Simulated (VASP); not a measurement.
# InSe2 (P4/nmm) in VASP: notebook

The runs below take InSe2 through single point, with PBE.

Program: VASP 6.6.1. These are calculated values, not measurements. Logs are shortened: lines on timing, memory, paths and dates and some standing lists are left out, and cuts for length are marked.

## Step 1: The cell of the first run

It takes space group P4/nmm (No. 129, tetragonal). Conventional cell: a = 3.537 Å, b = 3.537 Å, c = 10.623 Å, α = 90.00°, β = 90.00°, γ = 90.00°. In (site symmetry 4mm) has 4 Se at 2.61 Å within 3.4 Å. Within 3.4 Å of Se (site symmetry 4mm) lie 4 In at 2.61 Å. Within 3.3 Å of Se (site symmetry -4m2) lie 4 Se at 2.50 Å.

## Step 2: Single point, PBE

INCAR reads:

```
SYSTEM = InSe2
PREC = Accurate ; ENCUT = 500
EDIFF = 1E-6 ; ISMEAR = 0
SIGMA = 0.15 ; LREAL = .FALSE.
LASPH = .TRUE. ; NELM = 120
ALGO = Normal ; ISIF = 2
LWAVE = .FALSE. ; LCHARG = .FALSE.
GGA = PE ; NBANDS = 34
GGA_COMPAT = .FALSE.
```

KPOINTS reads:

```
Automatic mesh
0
G
  12 12 6
  0 0 0
```

POSCAR reads:

```
InSe2
1.0
    3.5372701446      0.0000000000      0.0000000000
    0.0000000000      3.5372701446      0.0000000000
    0.0000000000      0.0000000000     10.6234834253
In Se
2 4
Direct
    0.0000000000      0.5000000000      0.7035891433
    0.5000000000      0.0000000000      0.2964108567
    0.0000000000      0.5000000000      0.3657763741
    0.5000000000      0.0000000000      0.6342236259
    0.0000000000      0.0000000000      0.0000000000
    0.5000000000      0.5000000000      0.0000000000
```

Potentials or basis: VASP PAW PBE potentials, release 64 (In_d, Se).

The run is started by

```sh
$ cat potpaw_PBE.64/In_d/POTCAR potpaw_PBE.64/Se/POTCAR > POTCAR
$ mpirun -np 1 vasp_std > vasp.out
```

OUTCAR:

```text
SYSTEM = InSe2
   PREC = Accurate
   ENCUT = 500
   EDIFF = 1E-6
   ISMEAR = 0
   LREAL = .FALSE.
   LASPH = .TRUE.
   NELM = 120
   ISIF = 2
   GGA = PE

 ion  position               nearest neighbor table
   1  0.000  0.500  0.704-   4 2.61   4 2.61   4 2.61   4 2.61
   2  0.500  0.000  0.296-   3 2.61   3 2.61   3 2.61   3 2.61
   3  0.000  0.500  0.366-   2 2.61   2 2.61   2 2.61   2 2.61
   4  0.500  0.000  0.634-   1 2.61   1 2.61   1 2.61   1 2.61
   5  0.000  0.000  0.000-   6 2.50   6 2.50   6 2.50   6 2.50
   6  0.500  0.500  0.000-   5 2.50   5 2.50   5 2.50   5 2.50

  LATTYP: Found a simple tetragonal cell.
 ALAT       =     3.5372701446
 C/A-ratio  =     3.0033000000

  Lattice vectors:

 A1 = (   3.5372701446,   0.0000000000,   0.0000000000)
 A2 = (   0.0000000000,   3.5372701446,   0.0000000000)
 A3 = (   0.0000000000,   0.0000000000,  10.6234834253)

Analysis of symmetry for initial positions (statically):
=====================================================================
 Subroutine PRICEL returns:
 Original cell was already a primitive cell.

 Routine SETGRP: Setting up the symmetry group for a
 simple tetragonal supercell.

 Subroutine GETGRP returns: Found 16 space group operations
 (whereof  8 operations were pure point group operations)
 out of a pool of 16 trial point group operations.

The static configuration has the point symmetry D_2d.
 The point group associated with its full space group is D_4h.

Analysis of symmetry for dynamics (positions and initial velocities):
=====================================================================
 Subroutine PRICEL returns:
 Original cell was already a primitive cell.

 Routine SETGRP: Setting up the symmetry group for a
 simple tetragonal supercell.

 Subroutine GETGRP returns: Found 16 space group operations
 (whereof  8 operations were pure point group operations)
 out of a pool of 16 trial point group operations.

The dynamic configuration has the point symmetry D_2d.
 The point group associated with its full space group is D_4h.

 Subroutine INISYM returns: Found 16 space group operations
 (whereof  8 operations are pure point group operations),
 and found     1 'primitive' translations

----------------------------------------------------------------------------------------

                                     Primitive cell

[... 99 lines left out ...]
   LREAL  =      F    real-space projection
   EDIFFG = 0.1E-04   stopping-criterion for IOM
   NSW    =      0    number of steps for IOM
   IBRION =     -1    ionic relax: 0-MD 1-quasi-New 2-CG
   NFREE  =      0    steps in history (QN), initial steepest desc. (CG)
   ISIF   =      2    stress and relaxation
   ISYM   =      2    0-nonsym 1-usesym 2-fastsym
   POTIM  = 0.5000    time-step for ionic-motion
   TEBEG  =    0.0;   TEEND  =   0.0 temperature during run
   PSTRESS=    0.0 pullay stress
   NELECT =      50.0000    total number of electrons
   NUPDOWN=      -1.0000    fix difference up-down
   EMIN   =  10.00;   EMAX   =-10.00  energy-range for DOS
   EFERMI =   0.00;   METHOD = LEGACY
   ISMEAR =     0;   SIGMA  =   0.15  broadening in eV -4-tet -1-fermi 0-gaus
   EFERMI_NEDOS =   21; number of points for ismear=-14 and -15
   IALGO  =     38    algorithm
   IMIX   =      4    mixing-type and parameters
     AMIX     =   0.40;   BMIX     =  1.00
     AMIX_MAG =   1.60;   BMIX_MAG =  1.00
  volume/ion in A,a.u.               =      22.15       149.50
  Fermi-wavevector in a.u.,A,eV,Ry     =   1.181763  2.233208 19.001402  1.396564
  Thomas-Fermi vector in A             =   2.318030
   LORBIT       =      0    0 simple, 1 ext, 2 COOP (PROOUT), +10 PAW based schemes
   GGA     = PE    functional components
   LHFCALC =     F    Hartree Fock is set to
   AEXX    =    0.0000 exact exchange contribution
   IVDW    =     0    specifies the selected vdW correction
   LEPSILON=     F    determine dielectric tensor
   LRPA    =     F    only Hartree local field effects (RPA)
 non-spin polarized calculation
 Gauss-broadening in eV      SIGMA  =   0.15
  energy-cutoff  :      500.00
  volume of cell :      132.92
 maximum number of plane-waves:      3423
 NGX is ok and might be reduce to    28

 number of electron      49.9999996 magnetization

 Free energy of the ion-electron system (eV)
  ---------------------------------------------------
  ext. energy  EPLUGINS =         0.00000000
  ---------------------------------------------------
  free energy    TOTEN  =       -18.39940677 eV

  energy without entropy =      -18.36442979  energy(sigma->0) =      -18.38191828

 E-fermi :   6.7656     XC(G=0): -10.1800

 val. band max:        6.7481930873   @ k =   0.0833   0.0833   0.3333
 cond. band min:       6.7673682272   @ k =   0.0000   0.0000   0.0000
 fundamental gap:      0.0191751398
 Fermi energy:         6.7656056783

 k-point     1 :       0.0000    0.0000    0.0000
  band No.  band energies     occupation
      1     -10.4787      2.00000
      2      -9.2377      2.00000
      3      -9.1557      2.00000
      4      -8.5825      2.00000
      5      -8.5812      2.00000
      6      -8.4291      2.00000
[... 877 lines left out ...]
     33      12.4309      0.00000
     34      12.8298      0.00000

 [... further k-points ...]

------------------------ aborting loop because EDIFF is reached ----------------------------------------

  FORCE on cell =-STRESS in cart. coord.  units (eV):
  Direction    XX          YY          ZZ          XY          YZ          ZX
  --------------------------------------------------------------------------------------
  -------------------------------------------------------------------------------------
  Total       22.2052088     22.2052088      0.0405758      0.0000000      0.0000000      0.0000000
  in kB      267.6467920    267.6467920      0.4890735      0.0000000      0.0000000      0.0000000
  external PRESSURE =     178.5942191 kB  Pullay stress =       0.0000000 kB

 VOLUME and BASIS-vectors are now :
 -----------------------------------------------------------------------------
  energy-cutoff  :      500.00
  volume of cell :      132.92
      direct lattice vectors                 reciprocal lattice vectors
     3.537270145  0.000000000  0.000000000     0.282703882  0.000000000  0.000000000
     0.000000000  3.537270145  0.000000000     0.000000000  0.282703882  0.000000000
     0.000000000  0.000000000 10.623483425     0.000000000  0.000000000  0.094131083

 POSITION                                       TOTAL-FORCE (eV/Angst)
 -----------------------------------------------------------------------------------
      0.00000      1.76864      7.47457         0.000000      0.000000      1.131533
      1.76864      0.00000      3.14892         0.000000      0.000000     -1.131533
      0.00000      1.76864      3.88582         0.000000     -0.000000      0.633790
      1.76864      0.00000      6.73766         0.000000      0.000000     -0.633790
      0.00000      0.00000      0.00000         0.000000     -0.000000      0.000000
      1.76864      1.76864      0.00000         0.000000      0.000000      0.000000
 -----------------------------------------------------------------------------------
    total drift:                                0.000000      0.000000      0.000000

  FREE ENERGIE OF THE ION-ELECTRON SYSTEM (eV)
  ---------------------------------------------------
  free  energy   TOTEN  =       -18.3994067724 eV

  energy  without entropy=      -18.3644297908  energy(sigma->0) =      -18.38191828
```

OSZICAR:

```text
N       E                     dE             d eps       ncg     rms          rms(c)
DAV:   1     0.464487853406E+03    0.46449E+03   -0.21853E+04  7632   0.160E+03
DAV:   2     0.443667377769E+02   -0.42012E+03   -0.40146E+03  7784   0.404E+02
DAV:   3    -0.156686879973E+02   -0.60035E+02   -0.57198E+02  9626   0.154E+02
DAV:   4    -0.188402194579E+02   -0.31715E+01   -0.31248E+01  9252   0.338E+01
DAV:   5    -0.189466877618E+02   -0.10647E+00   -0.10631E+00 10804   0.668E+00    0.113E+01
DAV:   6    -0.184486853786E+02    0.49800E+00   -0.66840E-01 10886   0.131E+01    0.661E+00
DAV:   7    -0.184076011827E+02    0.41084E-01   -0.57755E-01 11724   0.676E+00    0.106E+00
DAV:   8    -0.183988585579E+02    0.87426E-02   -0.11565E-01 11854   0.361E+00    0.722E-01
DAV:   9    -0.183993799676E+02   -0.52141E-03   -0.12881E-02  8708   0.496E-01    0.363E-01
DAV:  10    -0.183993995164E+02   -0.19549E-04   -0.11090E-03 11190   0.480E-01    0.159E-01
DAV:  11    -0.183994073106E+02   -0.77942E-05   -0.26739E-04 12142   0.169E-01    0.453E-02
DAV:  12    -0.183994101140E+02   -0.28035E-05   -0.60062E-05 11474   0.563E-02    0.273E-02
DAV:  13    -0.183994064454E+02    0.36687E-05   -0.13628E-05 10548   0.275E-02    0.136E-02
DAV:  14    -0.183994067724E+02   -0.32709E-06   -0.24101E-06  7434   0.143E-02
   1 F= -.18399407E+02 E0= -.18381918E+02  d E =-.349770E-01
```

stdout:

```text
POSCAR found type information on POSCAR InSe
 POSCAR found :  2 types and       6 ions
 scaLAPACK will be used
 LDA part: xc-table for (Slater+PW92), standard interpolation
 POSCAR, INCAR and KPOINTS ok, starting setup
 FFT: planning ... GRIDC
 FFT: planning ... GRID_SOFT
 FFT: planning ... GRID
 WAVECAR not read
 entering main loop
```

It took 9.3 min on 1 thread of Oxide Virtual Turin-like, shared host; peak memory 0.47 GiB.

What came out:

```
Free energy            : -18.3994 eV
Pressure               : 17.9 GPa
Largest force          : 1.132 eV/Å
Band gap on the k mesh : zero (bands 25 and 26 overlap by 2.85 eV)
```

Forces on the atoms (eV/Å):
```
In   0.000  0.000  1.132
In   0.000  0.000 -1.132
Se   0.000  0.000  0.634
Se   0.000  0.000 -0.634
Se   0.000  0.000  0.000
Se   0.000  0.000  0.000
```

Caveat: the stress differs along the axes, from 0 to 27 GPa; spin-orbit coupling is left out, which moves the levels of the heavy elements; forces of over 1 eV/Å act on the atoms, so gaps and moduli don't describe the material at rest.

## Step 3: Single point, PBE (22.94 Å³/atom)

This run uses another cell than the first one, of 22.94 Å³/atom.

INCAR reads:

```
ALGO = Normal
EDIFF = 1E-6
ENCUT = 500
GGA = PE
GGA_COMPAT = False
ISIF = 2
ISMEAR = 0
LASPH = True
LCHARG = False
LREAL = False
LWAVE = False
NBANDS = 34
NELM = 120
PREC = Accurate
SIGMA = 0.15
```

KPOINTS reads:

```
k-points
0
Gamma
  12 12 6
```

POSCAR: that of step 2 with these lines changed.

```diff
@@ -2,5 +2,5 @@
 1.0
-    3.5372701446      0.0000000000      0.0000000000
-    0.0000000000      3.5372701446      0.0000000000
-    0.0000000000      0.0000000000     10.6234834253
+    3.6664803980      0.0000000000      0.0000000000
+    0.0000000000      3.6664803980      0.0000000000
+    0.0000000000      0.0000000000     10.2382798634
 In Se
```

Potentials or basis: VASP PAW PBE potentials, release 64 (In_d, Se).

The run is started by

```sh
$ cat potpaw_PBE.64/In_d/POTCAR potpaw_PBE.64/Se/POTCAR > POTCAR
$ mpirun -np 1 vasp_std > vasp.out
```

OUTCAR:

```text
EDIFF = 1E-6
   ENCUT = 500
   GGA = PE
   ISIF = 2
   ISMEAR = 0
   LASPH = True
   LREAL = False
   NELM = 120
   PREC = Accurate

 ion  position               nearest neighbor table
   1  0.000  0.500  0.704-   4 2.69   4 2.69   4 2.69   4 2.69
   2  0.500  0.000  0.296-   3 2.69   3 2.69   3 2.69   3 2.69
   3  0.000  0.500  0.366-   2 2.69   2 2.69   2 2.69   2 2.69
   4  0.500  0.000  0.634-   1 2.69   1 2.69   1 2.69   1 2.69
   5  0.000  0.000  0.000-   6 2.59   6 2.59   6 2.59   6 2.59
   6  0.500  0.500  0.000-   5 2.59   5 2.59   5 2.59   5 2.59

  LATTYP: Found a simple tetragonal cell.
 ALAT       =     3.6664803980
 C/A-ratio  =     2.7924000000

  Lattice vectors:

 A1 = (   3.6664803980,   0.0000000000,   0.0000000000)
 A2 = (   0.0000000000,   3.6664803980,   0.0000000000)
 A3 = (   0.0000000000,   0.0000000000,  10.2382798634)

Analysis of symmetry for initial positions (statically):
=====================================================================
 Subroutine PRICEL returns:
 Original cell was already a primitive cell.

 Routine SETGRP: Setting up the symmetry group for a
 simple tetragonal supercell.

 Subroutine GETGRP returns: Found 16 space group operations
 (whereof  8 operations were pure point group operations)
 out of a pool of 16 trial point group operations.

The static configuration has the point symmetry D_2d.
 The point group associated with its full space group is D_4h.

Analysis of symmetry for dynamics (positions and initial velocities):
=====================================================================
 Subroutine PRICEL returns:
 Original cell was already a primitive cell.

 Routine SETGRP: Setting up the symmetry group for a
 simple tetragonal supercell.

 Subroutine GETGRP returns: Found 16 space group operations
 (whereof  8 operations were pure point group operations)
[... 131 lines left out ...]
     AMIX_MAG =   1.60;   BMIX_MAG =  1.00
  volume/ion in A,a.u.               =      22.94       154.80
  Fermi-wavevector in a.u.,A,eV,Ry     =   1.168126  2.207438 18.565391  1.364518
  Thomas-Fermi vector in A             =   2.304617
   LORBIT       =      0    0 simple, 1 ext, 2 COOP (PROOUT), +10 PAW based schemes
   GGA     = PE    functional components
   LHFCALC =     F    Hartree Fock is set to
   AEXX    =    0.0000 exact exchange contribution
   IVDW    =     0    specifies the selected vdW correction
   LEPSILON=     F    determine dielectric tensor
   LRPA    =     F    only Hartree local field effects (RPA)
 non-spin polarized calculation
 Gauss-broadening in eV      SIGMA  =   0.15
  energy-cutoff  :      500.00
  volume of cell :      137.63
 maximum number of plane-waves:      3522
 NGX is ok and might be reduce to    28

 number of electron      50.0000017 magnetization

 Free energy of the ion-electron system (eV)
  ---------------------------------------------------
  ext. energy  EPLUGINS =         0.00000000
  ---------------------------------------------------
  free energy    TOTEN  =       -19.64284906 eV

  energy without entropy =      -19.62068203  energy(sigma->0) =      -19.63176555

 E-fermi :   6.1079     XC(G=0): -10.0738

 val. band max:        6.1039831952   @ k =   0.0833   0.0833   0.5000
 cond. band min:       6.1652217646   @ k =   0.1667   0.0000   0.0000
 fundamental gap:      0.0612385694
 Fermi energy:         6.1078899747

 k-point     1 :       0.0000    0.0000    0.0000
  band No.  band energies     occupation
      1     -10.1838      2.00000
      2      -9.3086      2.00000
      3      -9.2879      2.00000
      4      -8.9008      2.00000
      5      -8.8989      2.00000
      6      -8.8104      2.00000
[... 877 lines left out ...]
     33      11.8918      0.00000
     34      12.2998      0.00000

 [... further k-points ...]

------------------------ aborting loop because EDIFF is reached ----------------------------------------

  FORCE on cell =-STRESS in cart. coord.  units (eV):
  Direction    XX          YY          ZZ          XY          YZ          ZX
  --------------------------------------------------------------------------------------
  -------------------------------------------------------------------------------------
  Total       12.3324265     12.3324265     -0.3246694      0.0000000     -0.0000000      0.0000000
  in kB      143.5599794    143.5599794     -3.7794287      0.0000000     -0.0000000      0.0000000
  external PRESSURE =      94.4468434 kB  Pullay stress =       0.0000000 kB

 VOLUME and BASIS-vectors are now :
 -----------------------------------------------------------------------------
  energy-cutoff  :      500.00
  volume of cell :      137.63
      direct lattice vectors                 reciprocal lattice vectors
     3.666480398  0.000000000  0.000000000     0.272741128  0.000000000  0.000000000
     0.000000000  3.666480398  0.000000000     0.000000000  0.272741128  0.000000000
     0.000000000  0.000000000 10.238279863     0.000000000  0.000000000  0.097672657

 POSITION                                       TOTAL-FORCE (eV/Angst)
 -----------------------------------------------------------------------------------
      0.00000      1.83324      7.20354        -0.000000      0.000000      0.631341
      1.83324      0.00000      3.03474         0.000000      0.000000     -0.631341
      0.00000      1.83324      3.74492         0.000000      0.000000      0.200884
      1.83324      0.00000      6.49336        -0.000000      0.000000     -0.200884
      0.00000      0.00000      0.00000         0.000000     -0.000000     -0.000000
      1.83324      1.83324      0.00000         0.000000      0.000000     -0.000000
 -----------------------------------------------------------------------------------
    total drift:                                0.000000      0.000000      0.000000

  FREE ENERGIE OF THE ION-ELECTRON SYSTEM (eV)
  ---------------------------------------------------
  free  energy   TOTEN  =       -19.6428490636 eV

  energy  without entropy=      -19.6206820339  energy(sigma->0) =      -19.63176555
```

It took 7.9 min on 1 thread of Oxide Virtual Turin-like, shared host; peak memory 0.48 GiB.

What came out:

```
Free energy            : -19.6428 eV
Pressure               : 9.4 GPa
Largest force          : 0.631 eV/Å
Band gap on the k mesh : zero (bands 25 and 26 overlap by 2.66 eV)
```

Forces in eV/Å, atoms in the order of the input:
```
In   0.000  0.000  0.631
In   0.000  0.000 -0.631
Se   0.000  0.000  0.201
Se   0.000  0.000 -0.201
Se   0.000  0.000  0.000
Se   0.000  0.000  0.000
```

Stress tensor (GPa, compression positive):
```
14.36  0.00  0.00
 0.00 14.36  0.00
 0.00  0.00 -0.38
```

Levels at points of the mesh, in eV from the Fermi level:
| k point | band 21 | band 22 | band 23 | band 24 | band 25 | band 26 | band 27 | band 28 | band 29 | band 30 |
| --- | --- | --- | --- | --- | --- | --- | --- | --- | --- | --- |
| (0.00, 0.00, 0.00) | -2.86 | -2.37 | -2.37 | -1.74 | 0.11 | 0.59 | 2.76 | 3.13 | 3.82 | 3.82 |
| (0.50, 0.00, 0.00) | -2.09 | -2.09 | -1.23 | -1.23 | -1.21 | -1.21 | 1.22 | 1.22 | 2.94 | 2.94 |
| (0.50, 0.50, 0.00) | -3.84 | -3.84 | -1.98 | -1.98 | -1.73 | -1.73 | 2.20 | 2.20 | 3.26 | 3.26 |
| (0.00, 0.00, 0.50) | -2.89 | -2.35 | -2.35 | -1.33 | 0.09 | 0.59 | 1.58 | 3.24 | 3.82 | 3.82 |
| (0.50, 0.00, 0.50) | -2.03 | -2.03 | -1.26 | -1.26 | -1.21 | -1.21 | 0.63 | 0.63 | 3.30 | 3.30 |
| (0.50, 0.50, 0.50) | -3.77 | -3.77 | -2.08 | -2.08 | -1.91 | -1.91 | 2.72 | 2.72 | 4.02 | 4.02 |

Caveat: the stress differs along the axes, from -0 to 14 GPa; spin-orbit coupling is left out, which moves the levels of the heavy elements.

(Part 1 of 2 ends here.)

The gap in the log of VASP goes by the Fermi energy; the results here count the filled bands.